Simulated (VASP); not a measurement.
# YZn3Hg (Pm-3m) in VASP: a series of runs

Runs on YZn3Hg. Level: PBE. Tasks: single point, relaxation of cell and atoms.

All numbers are computed with VASP 6.6.1; they aren't measurements. Logs are shortened: lines on timing, memory, paths and dates and some standing lists are left out, and cuts for length are marked.

**1. The cell of the first run**

The structure is cubic, space group Pm-3m (No. 221). The conventional cell has a = 4.907 Å, b = 4.907 Å, c = 4.907 Å, α = 90.00°, β = 90.00°, γ = 90.00°. Within 4.6 Å of Y (site symmetry m-3m) lie 12 Zn at 3.47 Å and 8 Hg at 4.25 Å. Within 3.2 Å of Zn (site symmetry 4/mmm) lie 2 Hg at 2.45 Å. Within 3.2 Å of Hg (site symmetry m-3m) lie 6 Zn at 2.45 Å.

The cell was generated, and may not be a known phase.

**2. Single point, PBE**

INCAR reads:

```
PREC     = Accurate       # precision mode
ENCUT    = 500            # plane-wave cutoff, eV
EDIFF    = 1E-6           # SCF threshold, eV
ISMEAR   = 0              # smearing method
SIGMA    = 0.1            # smearing width, eV
LREAL    = F              # projectors in reciprocal space
LASPH    = T              # aspherical terms in the spheres
NELM     = 120            # most SCF steps
ALGO     = Normal         # electronic algorithm
ISIF     = 2              # what is computed and relaxed
LWAVE    = F              # write WAVECAR
LCHARG   = F              # write CHGCAR
GGA      = PE             # functional
NBANDS   = 38             # bands
GGA_COMPAT= F
```

KPOINTS reads:

```
regular mesh
0
Gamma
  4 4 4
```

POSCAR reads:

```
YZn3Hg
1.0
    4.9072033971      0.0000000000      0.0000000000
    0.0000000000      4.9072033971      0.0000000000
    0.0000000000      0.0000000000      4.9072033971
Y Zn Hg
1 3 1
Direct
    0.0000000000      0.0000000000      0.0000000000
    0.5000000000      0.5000000000      0.0000000000
    0.0000000000      0.5000000000      0.5000000000
    0.5000000000      0.0000000000      0.5000000000
    0.5000000000      0.5000000000      0.5000000000
```

Potentials or basis: VASP PAW PBE potentials, release 64 (Y_sv, Zn, Hg).

On the command line:

```console
$ cat potpaw_PBE.64/Y_sv/POTCAR potpaw_PBE.64/Zn/POTCAR potpaw_PBE.64/Hg/POTCAR > POTCAR
$ mpirun -np 1 vasp_std > vasp.out
```

OUTCAR:

```text
PREC = Accurate
   ENCUT = 500
   EDIFF = 1E-6
   ISMEAR = 0
   LREAL = F
   LASPH = T
   NELM = 120
   ISIF = 2
   GGA = PE

 ion  position               nearest neighbor table
   1  0.000  0.000  0.000-   2 3.47   3 3.47   4 3.47   3 3.47   4 3.47   2 3.47   3 3.47   3 3.47
                             2 3.47   4 3.47   4 3.47   2 3.47
   2  0.500  0.500  0.000-   5 2.45   5 2.45   1 3.47   1 3.47   1 3.47   1 3.47
   3  0.000  0.500  0.500-   5 2.45   5 2.45   1 3.47   1 3.47   1 3.47   1 3.47
   4  0.500  0.000  0.500-   5 2.45   5 2.45   1 3.47   1 3.47   1 3.47   1 3.47
   5  0.500  0.500  0.500-   2 2.45   3 2.45   4 2.45   2 2.45   4 2.45   3 2.45

  LATTYP: Found a simple cubic cell.
 ALAT       =     4.9072033971

  Lattice vectors:

 A1 = (   4.9072033971,   0.0000000000,   0.0000000000)
 A2 = (   0.0000000000,   4.9072033971,   0.0000000000)
 A3 = (   0.0000000000,   0.0000000000,   4.9072033971)

Analysis of symmetry for initial positions (statically):
=====================================================================
 Subroutine PRICEL returns:
 Original cell was already a primitive cell.

 Routine SETGRP: Setting up the symmetry group for a
 simple cubic supercell.

 Subroutine GETGRP returns: Found 48 space group operations
 (whereof 48 operations were pure point group operations)
 out of a pool of 48 trial point group operations.

The static configuration has the point symmetry O_h .

Analysis of symmetry for dynamics (positions and initial velocities):
=====================================================================
 Subroutine PRICEL returns:
 Original cell was already a primitive cell.

 Routine SETGRP: Setting up the symmetry group for a
 simple cubic supercell.

 Subroutine GETGRP returns: Found 48 space group operations
 (whereof 48 operations were pure point group operations)
 out of a pool of 48 trial point group operations.

The dynamic configuration has the point symmetry O_h .

 Subroutine INISYM returns: Found 48 space group operations
 (whereof 48 operations are pure point group operations),
 and found     1 'primitive' translations

----------------------------------------------------------------------------------------

                                     Primitive cell

  volume of cell :     118.1686

[... 78 lines left out ...]
   NELM   =    120;   NELMIN=  2; NELMDL= -5     # of ELM steps
   EDIFF  = 0.1E-05   stopping-criterion for ELM
   LREAL  =      F    real-space projection
   EDIFFG = 0.1E-04   stopping-criterion for IOM
   NSW    =      0    number of steps for IOM
   IBRION =     -1    ionic relax: 0-MD 1-quasi-New 2-CG
   NFREE  =      0    steps in history (QN), initial steepest desc. (CG)
   ISIF   =      2    stress and relaxation
   ISYM   =      2    0-nonsym 1-usesym 2-fastsym
   POTIM  = 0.5000    time-step for ionic-motion
   TEBEG  =    0.0;   TEEND  =   0.0 temperature during run
   PSTRESS=    0.0 pullay stress
   NELECT =      59.0000    total number of electrons
   NUPDOWN=      -1.0000    fix difference up-down
   EMIN   =  10.00;   EMAX   =-10.00  energy-range for DOS
   EFERMI =   0.00;   METHOD = LEGACY
   ISMEAR =     0;   SIGMA  =   0.10  broadening in eV -4-tet -1-fermi 0-gaus
   EFERMI_NEDOS =   21; number of points for ismear=-14 and -15
   IALGO  =     38    algorithm
   IMIX   =      4    mixing-type and parameters
     AMIX     =   0.40;   BMIX     =  1.00
     AMIX_MAG =   1.60;   BMIX_MAG =  1.00
  volume/ion in A,a.u.               =      23.63       159.49
  Fermi-wavevector in a.u.,A,eV,Ry     =   1.298748  2.454277 22.949565  1.686745
  Thomas-Fermi vector in A             =   2.430056
   LORBIT       =      0    0 simple, 1 ext, 2 COOP (PROOUT), +10 PAW based schemes
   GGA     = PE    functional components
   LHFCALC =     F    Hartree Fock is set to
   AEXX    =    0.0000 exact exchange contribution
   IVDW    =     0    specifies the selected vdW correction
   LEPSILON=     F    determine dielectric tensor
   LRPA    =     F    only Hartree local field effects (RPA)
 non-spin polarized calculation
 Gauss-broadening in eV      SIGMA  =   0.10
  energy-cutoff  :      500.00
  volume of cell :      118.17
 maximum number of plane-waves:      3016
 NGX is ok and might be reduce to    36
   NGX = 17   NGY = 17   NGZ = 17

 number of electron      58.9999959 magnetization

 Free energy of the ion-electron system (eV)
  ---------------------------------------------------
  ext. energy  EPLUGINS =         0.00000000
  ---------------------------------------------------
  free energy    TOTEN  =        -8.42334935 eV

  energy without entropy =       -8.40633170  energy(sigma->0) =       -8.41484053

 E-fermi :   2.4521     XC(G=0):  -9.9584

 val. band max:        2.4257520149   @ k =   0.2500   0.2500   0.2500
 cond. band min:       2.5938687968   @ k =   0.2500   0.2500   0.0000
 fundamental gap:      0.1681167819
 Fermi energy:         2.4520592581

 k-point     1 :       0.0000    0.0000    0.0000
  band No.  band energies     occupation
      1     -41.4296      2.00000
      2     -21.3398      2.00000
      3     -21.3398      2.00000
      4     -21.3398      2.00000
      5      -7.3765      2.00000
      6      -7.3765      2.00000
[... 399 lines left out ...]
     37       5.3734      0.00000
     38      10.2371      0.00000

------------------------ aborting loop because EDIFF is reached ----------------------------------------

  FORCE on cell =-STRESS in cart. coord.  units (eV):
  Direction    XX          YY          ZZ          XY          YZ          ZX
  --------------------------------------------------------------------------------------
  -------------------------------------------------------------------------------------
  Total        0.3231576      0.3231576      0.3231576      0.0000000     -0.0000000      0.0000000
  in kB        4.3814990      4.3814990      4.3814990      0.0000000     -0.0000000      0.0000000
  external PRESSURE =       4.3814990 kB  Pullay stress =       0.0000000 kB

 VOLUME and BASIS-vectors are now :
 -----------------------------------------------------------------------------
  energy-cutoff  :      500.00
  volume of cell :      118.17
      direct lattice vectors                 reciprocal lattice vectors
     4.907203397  0.000000000  0.000000000     0.203782057  0.000000000  0.000000000
     0.000000000  4.907203397  0.000000000     0.000000000  0.203782057  0.000000000
     0.000000000  0.000000000  4.907203397     0.000000000  0.000000000  0.203782057

 POSITION                                       TOTAL-FORCE (eV/Angst)
 -----------------------------------------------------------------------------------
      0.00000      0.00000      0.00000         0.000000      0.000000      0.000000
      2.45360      2.45360      0.00000         0.000000      0.000000      0.000000
      0.00000      2.45360      2.45360         0.000000      0.000000      0.000000
      2.45360      0.00000      2.45360         0.000000      0.000000      0.000000
      2.45360      2.45360      2.45360         0.000000      0.000000      0.000000
 -----------------------------------------------------------------------------------
    total drift:                                0.000000      0.000000      0.000000

  FREE ENERGIE OF THE ION-ELECTRON SYSTEM (eV)
  ---------------------------------------------------
  free  energy   TOTEN  =        -8.4233493526 eV

  energy  without entropy=       -8.4063316990  energy(sigma->0) =       -8.41484053
```

OSZICAR:

```text
N       E                     dE             d eps       ncg     rms          rms(c)
DAV:   1     0.462603268880E+03    0.46260E+03   -0.27334E+04   760   0.186E+03
DAV:   2     0.273734073563E+02   -0.43523E+03   -0.42066E+03   760   0.436E+02
DAV:   3    -0.795722888354E+01   -0.35331E+02   -0.34823E+02   856   0.129E+02
DAV:   4    -0.934647107268E+01   -0.13892E+01   -0.13781E+01  1048   0.197E+01
DAV:   5    -0.936416276965E+01   -0.17692E-01   -0.17687E-01   854   0.213E+00    0.184E+01
DAV:   6    -0.853183385993E+01    0.83233E+00   -0.22887E+00   886   0.136E+01    0.121E+01
DAV:   7    -0.843583288143E+01    0.96001E-01   -0.63468E-01   988   0.467E+00    0.461E+00
DAV:   8    -0.842534722333E+01    0.10486E-01   -0.10685E-01   964   0.369E+00    0.666E-01
DAV:   9    -0.842328883193E+01    0.20584E-02   -0.21734E-02   918   0.138E+00    0.256E-01
DAV:  10    -0.842331972588E+01   -0.30894E-04   -0.80652E-04   872   0.206E-01    0.862E-02
DAV:  11    -0.842334508815E+01   -0.25362E-04   -0.83730E-05   920   0.617E-02    0.194E-02
DAV:  12    -0.842335014008E+01   -0.50519E-05   -0.14724E-05  1038   0.333E-02    0.197E-02
DAV:  13    -0.842334935257E+01    0.78751E-06   -0.55390E-06   818   0.210E-02
   1 F= -.84233494E+01 E0= -.84148405E+01  d E =-.170177E-01
```

stdout:

```text
POSCAR found type information on POSCAR Y ZnHg
 POSCAR found :  3 types and       5 ions
 scaLAPACK will be used
 LDA part: xc-table for (Slater+PW92), standard interpolation
 POSCAR, INCAR and KPOINTS ok, starting setup
 FFT: planning ... GRIDC
 FFT: planning ... GRID_SOFT
 FFT: planning ... GRID
 WAVECAR not read
 entering main loop
```

It took 57 s on 1 thread of Intel Xeon 8481C, shared host; peak memory 0.23 GiB.

Results:

| Property | Result |
| --- | --- |
| Free energy | -8.4233 eV |
| Pressure | 0.4 GPa |
| Band gap on the k mesh | zero (an odd number of electrons rules out a gap without spin polarisation) |

Levels at points of the mesh, in eV from the Fermi level:
```
           k point  band 26  band 27  band 28  band 29  band 30  band 31  band 32  band 33  band 34  band 35
(0.00, 0.00, 0.00)    -1.54    -1.54    -1.54    -1.18    -1.18     0.20     1.73     1.73     1.73     3.03
(0.50, 0.00, 0.00)    -5.62    -1.28    -1.28    -0.32     0.23     1.04     1.42     1.74     2.34     2.34
(0.50, 0.50, 0.00)    -4.59    -4.59    -2.06     0.35     0.37     0.45     0.45     1.92     2.06     2.53
(0.50, 0.50, 0.50)    -4.18    -4.18    -4.18    -0.71    -0.71    -0.71     1.42     2.27     2.27     2.92
```

Caveat: spin-orbit coupling is left out, which moves the levels of the heavy elements.

(Part 1 of 2 ends here.)

The gap in the log of VASP goes by the Fermi energy; the results here count the filled bands.